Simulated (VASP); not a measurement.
# Ru (P6_3/mmc) in VASP: further runs

Runs on Ru. Level: PBEsol. Tasks: vibrations by perturbation theory, elastic constants.

Program: VASP 6.6.1. These are calculated values, not measurements. Logs are shortened: lines on timing, memory, paths and dates and some standing lists are left out, and cuts for length are marked.

## Step 1: The cell of the first run

It takes space group P6_3/mmc (No. 194, hexagonal). The conventional cell has a = 2.706 Å, b = 2.706 Å, c = 4.282 Å, α = 90.00°, β = 90.00°, γ = 120.00°. Within 3.5 Å of Ru (site symmetry -6m2) lie 12 Ru at 2.65 to 2.71 Å.

## Step 2: Vibrations by perturbation theory, PBEsol

Contents of INCAR:

```
SYSTEM = Ru
ALGO = Normal
EDIFF = 1E-8
ENCUT = 520
GGA = PS
IBRION = 8
ISIF = 2
ISMEAR = -1
LASPH = .True.
LCHARG = .True.
LREAL = .False.
LWAVE = .False.
NELM = 80
NSW = 1
PREC = Accurate
SIGMA = 0.05
```

Contents of KPOINTS:

```
k-points
0
Gamma
  10 10 6
  0 0 0
```

Contents of POSCAR:

```
Ru
1.0
    2.7058000000      0.0000000000      0.0000000000
   -1.3529000000      2.3432915376      0.0000000000
    0.0000000000      0.0000000000      4.2819000000
Ru
2
Direct
    0.6666666667      0.3333333333      0.7500000000
    0.3333333333      0.6666666667      0.2500000000
```

Potentials or basis: VASP PAW PBE potentials, release 64 (Ru_pv).

On the command line:

```console
$ cat potpaw_PBE.64/Ru_pv/POTCAR > POTCAR
$ mpirun -np 1 vasp_std > vasp.out
```

OUTCAR:

```text
SYSTEM = Ru
   EDIFF = 1E-8
   ENCUT = 520
   GGA = PS
   IBRION = 8
   ISIF = 2
   ISMEAR = -1
   LASPH = .True.
   LREAL = .False.
   NELM = 80
   NSW = 1
   PREC = Accurate

 ion  position               nearest neighbor table
   1  0.667  0.333  0.750-   2 2.65   2 2.65   2 2.65   2 2.65   2 2.65   2 2.65
   2  0.333  0.667  0.250-   1 2.65   1 2.65   1 2.65   1 2.65   1 2.65   1 2.65

  LATTYP: Found a hexagonal cell.
 ALAT       =     2.7058000000
 C/A-ratio  =     1.5824894671

  Lattice vectors:

 A1 = (   2.7058000000,   0.0000000000,   0.0000000000)
 A2 = (  -1.3529000000,   2.3432915376,   0.0000000000)
 A3 = (   0.0000000000,   0.0000000000,   4.2819000000)

Analysis of symmetry for initial positions (statically):
=====================================================================
 Subroutine PRICEL returns:
 Original cell was already a primitive cell.

 Routine SETGRP: Setting up the symmetry group for a
 hexagonal supercell.

 Subroutine GETGRP returns: Found 24 space group operations
 (whereof 12 operations were pure point group operations)
 out of a pool of 24 trial point group operations.

The static configuration has the point symmetry D_3d.
 The point group associated with its full space group is D_6h.

Analysis of symmetry for dynamics (positions and initial velocities):
=====================================================================
 Subroutine PRICEL returns:
 Original cell was already a primitive cell.

 Routine SETGRP: Setting up the symmetry group for a
 hexagonal supercell.

 Subroutine GETGRP returns: Found 24 space group operations
 (whereof 12 operations were pure point group operations)
 out of a pool of 24 trial point group operations.

The dynamic configuration has the point symmetry D_3d.
 The point group associated with its full space group is D_6h.

 Subroutine INISYM returns: Found 24 space group operations
 (whereof 12 operations are pure point group operations),
 and found     1 'primitive' translations

----------------------------------------------------------------------------------------

                                     Primitive cell

  volume of cell :      27.1493

  direct lattice vectors                    reciprocal lattice vectors
     2.705800000  0.000000000  0.000000000     0.369576465  0.213375072  0.000000000
    -1.352900000  2.343291538  0.000000000     0.000000000  0.426750144  0.000000000
     0.000000000  0.000000000  4.281900000     0.000000000  0.000000000  0.233541185

  length of vectors
     2.705800000  2.705800000  4.281900000     0.426750144  0.426750144  0.233541185

  position of ions in fractional coordinates (direct lattice)
     0.666666667  0.333333333  0.750000000
     0.333333333  0.666666667  0.250000000

  ion indices of the primitive-cell ions
   primitive index   ion index
                 1           1
                 2           2

----------------------------------------------------------------------------------------

 KPOINTS: k-points

Automatic generation of k-mesh.
 Grid dimensions read from file:
 generate k-points for:   10   10    6

 Generating k-lattice:

  Cartesian coordinates                     Fractional coordinates (reciprocal lattice)
     0.036957647  0.021337507  0.000000000     0.100000000  0.000000000  0.000000000
     0.000000000  0.042675014  0.000000000     0.000000000  0.100000000  0.000000000
     0.000000000  0.000000000  0.038923531     0.000000000  0.000000000  0.166666667

  Length of vectors
     0.042675014  0.042675014  0.038923531

[... 88 lines left out ...]
 NGX is ok and might be reduce to    20
   NGX =  9   NGY =  9   NGZ = 15

--------------------------------------- Ionic step        1  -------------------------------------------

 number of electron      28.0000008 magnetization

 Free energy of the ion-electron system (eV)
  ---------------------------------------------------
  ext. energy  EPLUGINS =         0.00000000
  ---------------------------------------------------
  free energy    TOTEN  =       -20.31861836 eV

  energy without entropy =      -20.30294641  energy(sigma->0) =      -20.31078239

 E-fermi :  12.7209     XC(G=0): -14.2824

 val. band max:       12.7043002802   @ k =   0.1000   0.1000   0.3333
 cond. band min:      12.7363765692   @ k =   0.4000   0.0000   0.3333
 fundamental gap:      0.0320762890
 Fermi energy:        12.7208649118

 k-point     1 :       0.0000    0.0000    0.0000
  band No.  band energies     occupation
      1     -30.9061      2.00000
      2     -29.9636      2.00000
      3     -29.9636      2.00000
      4     -29.7925      2.00000
      5     -29.7925      2.00000
      6     -29.7556      2.00000
[... 481 lines left out ...]
      5     -30.0331      2.00000
      6     -29.9594      2.00000
[... 10 lines left out ...]
     17      16.3191      0.00000
     18      19.3947      0.00000

 [... further k-points ...]

------------------------ aborting loop because EDIFF is reached ----------------------------------------

  FORCE on cell =-STRESS in cart. coord.  units (eV):
  Direction    XX          YY          ZZ          XY          YZ          ZX
  --------------------------------------------------------------------------------------
  -------------------------------------------------------------------------------------
  Total       -0.7901340     -0.7901340     -1.5945513      0.0000000      0.0000000     -0.0000000
  in kB      -46.6286475    -46.6286475    -94.1002008      0.0000000      0.0000000     -0.0000000
  external PRESSURE =     -62.4524986 kB  Pullay stress =       0.0000000 kB

 VOLUME and BASIS-vectors are now :
 -----------------------------------------------------------------------------
  energy-cutoff  :      520.00
  volume of cell :       27.15
      direct lattice vectors                 reciprocal lattice vectors
     2.705800000  0.000000000  0.000000000     0.369576465  0.213375072  0.000000000
    -1.352900000  2.343291538  0.000000000     0.000000000  0.426750144  0.000000000
     0.000000000  0.000000000  4.281900000     0.000000000  0.000000000  0.233541185

 POSITION                                       TOTAL-FORCE (eV/Angst)
 -----------------------------------------------------------------------------------
      1.35290      0.78110      3.21143        -0.000000      0.000000      0.000000
     -0.00000      1.56219      1.07048         0.000000      0.000000      0.000000
 -----------------------------------------------------------------------------------
    total drift:                               -0.000000      0.000000     -0.000000

  FREE ENERGIE OF THE ION-ELECTRON SYSTEM (eV)
  ---------------------------------------------------
  free  energy   TOTEN  =       -20.3186183595 eV

  energy  without entropy=      -20.3029464119  energy(sigma->0) =      -20.31078239

[... ionic steps 2 to 3 ...]

--------------------------------------- Ionic step        4  -------------------------------------------

------------------------ aborting loop because EDIFF is reached ----------------------------------------

[... ionic steps 5 to 5 ...]

--------------------------------------- Ionic step        6  -------------------------------------------

 Free energy of the ion-electron system (eV)
  ---------------------------------------------------
  ---------------------------------------------------
  free energy    TOTEN  =        -0.74295903 eV

  energy without entropy =       -0.74295903

------------------------ aborting loop because EDIFF is reached ----------------------------------------

 INTERNAL STRAIN TENSOR  FOR ION    1  DIRECTION 3   (eV/Angst):
 -----------------------------------------------------------------------------
     0.11263  0.00000  0.00000
     0.00000  0.11263 -0.00000
     0.00000  0.00000 -0.21574

 INTERNAL STRAIN TENSOR FOR ION    2 for displacements in x,y,z  (eV/Angst):
          X           Y           Z          XY          YZ          ZX
  --------------------------------------------------------------------------------
  x     0.00000    -0.00000     0.00000    -1.69759     0.00000     0.00000
  y    -1.69759     1.69759     0.00000     0.00000     0.00000     0.00000
  z    -0.00000    -0.00000     0.00000     0.00000    -0.00000    -0.00000

 SECOND DERIVATIVES (NOT SYMMETRIZED)
 ------------------------------------
               1X          1Y          1Z          2X          2Y          2Z
  1X    -7.397525    0.000000    0.000000    7.397525    0.000000    0.000000
  1Y     0.000000   -7.397525    0.000000    0.000000    7.397525    0.000000
  1Z    -0.000000   -0.000000  -10.000992    0.000000    0.000000   10.000992
  2X     7.397525    0.000000    0.000000   -7.397525    0.000000    0.000000
  2Y     0.000000    7.397525    0.000000    0.000000   -7.397525    0.000000
  2Z     0.000000    0.000000   10.000992   -0.000000   -0.000000  -10.000992

 Eigenvectors and eigenvalues of the dynamical matrix
 ----------------------------------------------------

   1 f  =    6.954664 THz    43.697441 2PiTHz  231.982611 cm-1    28.762165 meV
             X         Y         Z           dx          dy          dz
      1.352900  0.781097  3.211425    -0.000000    0.000000    0.707107
     -0.000000  1.562194  1.070475    -0.000000   -0.000000   -0.707107
[... 11 lines left out ...]
   4 f  =    0.000000 THz     0.000000 2PiTHz    0.000002 cm-1     0.000000 meV
             X         Y         Z           dx          dy          dz
      1.352900  0.781097  3.211425     0.120736   -0.649445    0.252277
     -0.000000  1.562194  1.070475     0.120736   -0.649445    0.252277

   5 f/i=    0.000000 THz     0.000000 2PiTHz    0.000001 cm-1     0.000000 meV
             X         Y         Z           dx          dy          dz
      1.352900  0.781097  3.211425     0.097314   -0.237808   -0.658770
     -0.000000  1.562194  1.070475     0.097314   -0.237808   -0.658770

   6 f/i=    0.000000 THz     0.000000 2PiTHz    0.000002 cm-1     0.000000 meV
             X         Y         Z           dx          dy          dz
      1.352900  0.781097  3.211425    -0.689893   -0.147202   -0.048773
     -0.000000  1.562194  1.070475    -0.689893   -0.147202   -0.048773

--------------------------------------------------------------------------------------------------------

 ELASTIC MODULI CONTR FROM IONIC RELAXATION (kBar)
 Direction    XX          YY          ZZ          XY          YZ          ZX
 --------------------------------------------------------------------------------
 XX         -22.9895     22.9895      0.0000     -0.0000     -0.0000     -0.0000
 YY          22.9895    -22.9895      0.0000      0.0000     -0.0000     -0.0000
 ZZ           0.0000      0.0000      0.0000      0.0000      0.0000      0.0000
 XY          -0.0000      0.0000      0.0000    -22.9895      0.0000      0.0000
 YZ          -0.0000     -0.0000      0.0000      0.0000     -0.0000     -0.0000
 ZX          -0.0000     -0.0000      0.0000      0.0000     -0.0000     -0.0000
 --------------------------------------------------------------------------------
```

Run time: 6.3 min. Hardware: 1 thread of Intel Xeon 8259CL, shared host; peak memory 0.3 GiB.

What came out:

```
Highest phonon frequency at Γ : 232 cm⁻¹
```

Phonon frequencies in cm⁻¹ (negative: imaginary):
| q point | frequencies |
| --- | --- |
| (0.000, 0.000, 0.000) | 0 0 0 200 200 232 |

Caveat: the cell stands under pressure or tension, which shifts response properties; the PAW data sets were made with another functional, which shifts forces and pressure a little.

## Step 3: Elastic constants, PBEsol

Contents of INCAR:

```
SYSTEM = Ru
PREC = Accurate ; ENCUT = 600
EDIFF = 1E-8 ; ISMEAR = -1
SIGMA = 0.05 ; LREAL = .FALSE.
LASPH = .TRUE. ; NELM = 100
ALGO = Normal ; ISIF = 3
LWAVE = .FALSE. ; LCHARG = .FALSE.
GGA = PS ; NBANDS = 21
IBRION = 6 ; NFREE = 2
POTIM = 0.015 ; NSW = 1
```

Contents of KPOINTS:

```
regular mesh
0
G
  10 10 6
  0 0 0
```

POSCAR is that of step 2.

Potentials or basis: VASP PAW PBE potentials, release 64 (Ru_pv).

On the command line:

```console
$ cat potpaw_PBE.64/Ru_pv/POTCAR > POTCAR
$ mpirun -np 1 vasp_std > vasp.out
```

OUTCAR:

```text
SYSTEM = Ru
   PREC = Accurate
   ENCUT = 600
   EDIFF = 1E-8
   ISMEAR = -1
   LREAL = .FALSE.
   LASPH = .TRUE.
   NELM = 100
   ISIF = 3
   GGA = PS
   IBRION = 6
   NFREE = 2
   POTIM = 0.015
   NSW = 1

 ion  position               nearest neighbor table
   1  0.667  0.333  0.750-   2 2.65   2 2.65   2 2.65   2 2.65   2 2.65   2 2.65
   2  0.333  0.667  0.250-   1 2.65   1 2.65   1 2.65   1 2.65   1 2.65   1 2.65

  LATTYP: Found a hexagonal cell.
 ALAT       =     2.7058000000
 C/A-ratio  =     1.5824894671

  Lattice vectors:

 A1 = (   2.7058000000,   0.0000000000,   0.0000000000)
 A2 = (  -1.3529000000,   2.3432915376,   0.0000000000)
 A3 = (   0.0000000000,   0.0000000000,   4.2819000000)

Analysis of symmetry for initial positions (statically):
=====================================================================
 Subroutine PRICEL returns:
 Original cell was already a primitive cell.

 Routine SETGRP: Setting up the symmetry group for a
 hexagonal supercell.

 Subroutine GETGRP returns: Found 24 space group operations
 (whereof 12 operations were pure point group operations)
 out of a pool of 24 trial point group operations.

The static configuration has the point symmetry D_3d.
 The point group associated with its full space group is D_6h.

Analysis of symmetry for dynamics (positions and initial velocities):
[... 965 lines left out ...]
  ---------------------------------------------------
  free  energy   TOTEN  =       -20.3180576805 eV

  energy  without entropy=      -20.3024332944  energy(sigma->0) =      -20.31024549

 INTERNAL STRAIN TENSORS FROM STRAINED CELLS
 ============================================

 INTERNAL STRAIN TENSOR FOR ION    1 for displacements in x,y,z  (eV/Angst):
          X           Y           Z          XY          YZ          ZX
  --------------------------------------------------------------------------------
  x     0.00000     0.00000     0.00000     1.57731    -0.00000     0.00000
  y     1.60239    -1.57999     0.00000    -0.00008     0.00012    -0.00012
  z     0.00000     0.00000     0.00000     0.00000    -0.00009     0.00000

 INTERNAL STRAIN TENSORS FROM DISPLACED ATOMS
 ============================================

 INTERNAL STRAIN TENSOR FOR ION    1 for displacements in x,y,z  (eV/Angst):
          X           Y           Z          XY          YZ          ZX
  --------------------------------------------------------------------------------
  x     0.00000     0.00000     0.00000     1.56683     0.00000     0.00000
  y     1.56683    -1.56683     0.00000     0.00000     0.00000     0.00000
  z     0.00000    -0.00000     0.00000     0.00000     0.00000    -0.00000

 INTERNAL STRAIN TENSOR FOR ION    2 for displacements in x,y,z  (eV/Angst):
          X           Y           Z          XY          YZ          ZX
  --------------------------------------------------------------------------------
  x     0.00000     0.00000     0.00000    -1.56683     0.00000     0.00000
  y    -1.56683     1.56683    -0.00000     0.00000     0.00000     0.00000
  z    -0.00000     0.00000    -0.00000     0.00000    -0.00000     0.00000

 Eigenvectors and eigenvalues of the dynamical matrix
 ----------------------------------------------------

   1 f  =    7.021302 THz    44.116144 2PiTHz  234.205439 cm-1    29.037760 meV
             X         Y         Z           dx          dy          dz
      1.352900  0.781097  3.211425    -0.000000    0.000000    0.707107
     -0.000000  1.562194  1.070475     0.000000    0.000000   -0.707107
[... 16 lines left out ...]
   5 f  =    0.000000 THz     0.000000 2PiTHz    0.000000 cm-1     0.000000 meV
             X         Y         Z           dx          dy          dz
      1.352900  0.781097  3.211425    -0.000000    0.000000    0.707107
     -0.000000  1.562194  1.070475     0.000000    0.000000    0.707107

   6 f/i=    0.000000 THz     0.000000 2PiTHz    0.000000 cm-1     0.000000 meV
             X         Y         Z           dx          dy          dz
      1.352900  0.781097  3.211425     0.707107    0.000000   -0.000000
     -0.000000  1.562194  1.070475     0.707107    0.000000    0.000000

--------------------------------------------------------------------------------------------------------

 ELASTIC MODULI CONTR FROM IONIC RELAXATION (kBar)
 Direction    XX          YY          ZZ          XY          YZ          ZX
 --------------------------------------------------------------------------------
 XX         -19.6664     19.6664     -0.0000     -0.0000     -0.0000      0.0000
 YY          19.6664    -19.6664      0.0000      0.0000      0.0000     -0.0000
 ZZ          -0.0000      0.0000     -0.0000     -0.0000     -0.0000      0.0000
 XY          -0.0000      0.0000     -0.0000    -19.6664      0.0000     -0.0000
 YZ          -0.0000      0.0000     -0.0000      0.0000     -0.0000      0.0000
 ZX           0.0000     -0.0000      0.0000     -0.0000      0.0000     -0.0000
 --------------------------------------------------------------------------------

 TOTAL ELASTIC MODULI (kBar)
 Direction    XX          YY          ZZ          XY          YZ          ZX
 --------------------------------------------------------------------------------
 XX        5945.4297   1947.8996   1752.1578     -0.0000     -0.0000     -0.0000
 YY        1947.8996   5945.4297   1752.1578      0.0000     -0.0000     -0.0000
 ZZ        1752.1578   1752.1578   6516.7630     -0.0000      0.0000      0.0000
 XY          -0.0000      0.0000     -0.0000   1998.7650      0.0000      0.0000
 YZ          -0.0000     -0.0000     -0.0000      0.0000   1827.7919      0.0000
 ZX          -0.0000     -0.0000      0.0000      0.0000      0.0000   1827.7919
 --------------------------------------------------------------------------------
```

stdout:

```text
POSCAR found type information on POSCAR Ru
 POSCAR found :  1 types and       2 ions
 scaLAPACK will be used
 -----------------------------------------------------------------------------
|                                                                             |
|                                                                             |
|     You enforced a specific xc type in the INCAR file but a different       |
|     I HOPE YOU KNOW WHAT YOU ARE DOING!                                     |
[... 32 lines left out ...]
 Finite differences progress:
 bond charge predicted
 Finite differences progress:
 bond charge predicted
 Finite differences progress:
 bond charge predicted
 Finite differences progress:
 bond charge predicted
 Finite differences progress:
 bond charge predicted
 Finite differences progress:
 bond charge predicted
 Finite differences progress:
```

Wall time 17 min (1 thread of Intel Xeon 8259CL, shared host); peak memory 0.34 GiB.

What came out:

```
Voigt bulk modulus            : 319 GPa
Highest phonon frequency at Γ : 234 cm⁻¹
```

Phonon frequencies in cm⁻¹ (negative: imaginary):
```tsv
q point	frequencies
(0.000, 0.000, 0.000)	0 0 0 199 199 234
```

Elastic tensor in Voigt notation (GPa, in the Cartesian axes of the cell as first typed):
```
590 190 168   0   0   0
190 590 168   0   0   0
168 168 642   0   0   0
  0   0   0 183   0   0
  0   0   0   0 183   0
  0   0   0   0   0 200
```

Clamped-ion elastic tensor (GPa):
```
592 188 168   0   0   0
188 592 168   0   0   0
168 168 642   0   0   0
  0   0   0 183   0   0
  0   0   0   0 183   0
  0   0   0   0   0 202
```

Note on the elastic constants: the pressures along x, y and z are −4.7, −4.7 and −9.4 GPa, from OUTCAR's first "in kB" line. That line isn't among those quoted here. VASP's IBRION = 6 tables leave the pressure out of the nine constants of the upper-left block (C11, C12, …, C33). This is a convention, and it matters only for a stressed cell: the moduli and the test of stability need the slopes of stress against strain, which include it. So each of those nine had the mean of the pressures along its two axes added, and the others, such as C44, are unchanged. For a stress that isn't hydrostatic this is approximate, and the constants may still be off by about 4.7 GPa. That makes C11 590 GPa in place of 595, and the Voigt bulk modulus 319 GPa in place of 326. The table in the OUTCAR excerpt is as VASP printed it.

Caveat: the cell is under stress, which shifts elastic constants; the PAW data sets were made with another functional, which shifts forces and pressure a little.
